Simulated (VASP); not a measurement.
A run of VASP 6.6.1 is set up as follows.

The input INCAR:

```
SYSTEM = HgF2
ALGO = Normal
EDIFF = 1E-6
ENCUT = 520
GGA = PE
GGA_COMPAT = .FALSE.
ISIF = 2
ISMEAR = 0
LASPH = .TRUE.
LCHARG = .FALSE.
LREAL = .FALSE.
LWAVE = .FALSE.
NBANDS = 24
NELM = 120
NELMDL = -8
PREC = Accurate
SIGMA = 0.01
```

The input KPOINTS:

```
k-points
0
G
  1 1 1
  0 0 0
```

Contents of POSCAR:

```
HgF2
1.0
    9.0000000000      0.0000000000      0.0000000000
    0.0000000000      9.0000000000      0.0000000000
    0.0000000000      0.0000000000     12.8700000000
Hg F
1 2
Direct
    0.5000000000      0.5000000000      0.5000893600
    0.5000000000      0.5000000000      0.6505283600
    0.5000000000      0.5000000000      0.3496503500
```

Potentials or basis: VASP PAW PBE potentials, release 64 (Hg_sv_GW, F).

Launch:

```bash
$ cat potpaw_PBE.64/Hg_sv_GW/POTCAR potpaw_PBE.64/F/POTCAR > POTCAR
$ mpirun -np 1 vasp_gam > vasp.out
```

Estimate the largest force.

0.120 eV/Å.

What does it give for the gap between the frontier levels?

4.68 eV.

Forces on the atoms (eV/Å):
```
Hg   0.000  0.000  0.000
F    0.000  0.000  0.120
F    0.000  0.000 -0.120
```

Caveat: spin-orbit coupling is left out, which moves the levels of the heavy elements.

Run time: the PBE single point behind this (3 atoms in its input) took 57 s on one MPI rank of Intel Xeon 6975P-C (Granite Rapids). The host was shared with other jobs.
